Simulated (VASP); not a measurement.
A run of VASP 6.6.1 is set up as follows.

INCAR

```
SYSTEM = Tm3F
PREC = Accurate ; ENCUT = 600
EDIFF = 1E-7 ; ISMEAR = 0
SIGMA = 0.1 ; LREAL = .FALSE.
LASPH = .TRUE. ; NELM = 200
ALGO = Normal ; ISIF = 3
LWAVE = .FALSE. ; LCHARG = .FALSE.
GGA = PE ; IBRION = 2
NSW = 90 ; EDIFFG = -0.04
GGA_COMPAT = .FALSE. ; NELMIN = 4
LMAXMIX = 6
```

File KPOINTS:

```
Automatic mesh
0
G
  4 4 6
  0 0 0
```

File POSCAR:

```
Tm3F
1.0
    5.4668161510      0.0000000000      0.0000000000
    0.0000000000      5.4668161510      0.0000000000
    0.0000000000      0.0000000000      3.4529147768
Tm F
3 1
Direct
    0.5000000000      0.5000000000      0.0000000000
    0.5000000000      0.0000000000      0.5000000000
    0.0000000000      0.5000000000      0.5000000000
    0.0000000000      0.0000000000      0.0000000000
```

Potentials or basis: VASP PAW PBE potentials, release 64 (Tm_3, F), 4f in core.

Command:

```bash
$ cat potpaw_PBE.64/Tm_3/POTCAR potpaw_PBE.64/F/POTCAR > POTCAR
$ mpirun -np 1 vasp_std > vasp.out
```

(1) Estimate the space group after relaxing (to 0.1 Å).

(2) What does it give for the relaxed volume?

(3) Predict the band gap on the k mesh.

Results:

(1) P4/mmm (No. 123).

(2) 25.61 Å³/atom.

(3) zero (bands 17 and 18 overlap by 0.79 eV).

Caveat: spin-orbit coupling is left out, which moves the levels of the heavy elements; the 4f electrons are frozen in the core, so they carry no moment and show no levels; the run has no spin polarisation.

Cost: the PBE cell relaxation behind this (4 atoms in its input) took 81 s on one MPI rank of Intel Xeon 6975P-C (Granite Rapids). The host was shared with other jobs.
